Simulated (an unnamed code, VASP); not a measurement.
## MoS2 in VASP and in the unnamed code

```
Mo S
1.0
     1.58759    0.91660    6.47329
    -1.58759    0.91660    6.47329
     0.00000   -1.83319    6.47329
Mo S
1 2
Direct
  0.99999 0.99999 0.99999
  0.41355 0.41355 0.41355
  0.25312 0.25312 0.25312
```

Change from the starting cell: uniaxial_z strain +4.5%.

Alike in both runs: task single point; functional r2SCAN; k mesh 10 × 10 × 10; no spin polarisation.

```csv
,VASP,unnamed code
version,VASP 6.6.1,unnamed code
potentials or method,"VASP PAW PBE potentials, release 64 (Mo_sv, S)","plane waves, PAW"
plane-wave cutoff (eV),520,500
occupations,"gaussian, width 0.01 eV",fixed
valence electrons in the cell,26,26
```

The unnamed code gave:

- gap on the k mesh at the Fermi level (eV): 1.30
- pressure (GPa): 0.4
- traceless stress, the component that is largest in VASP (GPa): -0.72
- rms of the force components (eV/Å): 0.024

Problem. Which values does VASP return?

Solution. gap on the k mesh at the Fermi level (eV): 1.32; pressure (GPa): 0.4; traceless stress, the component that is largest in VASP (GPa): -0.77; rms of the force components (eV/Å): 0.022.

VASP's potentials were made for PBE, not for r2SCAN. Atom by atom the forces differ by 0.002 eV/Å (rms over components).
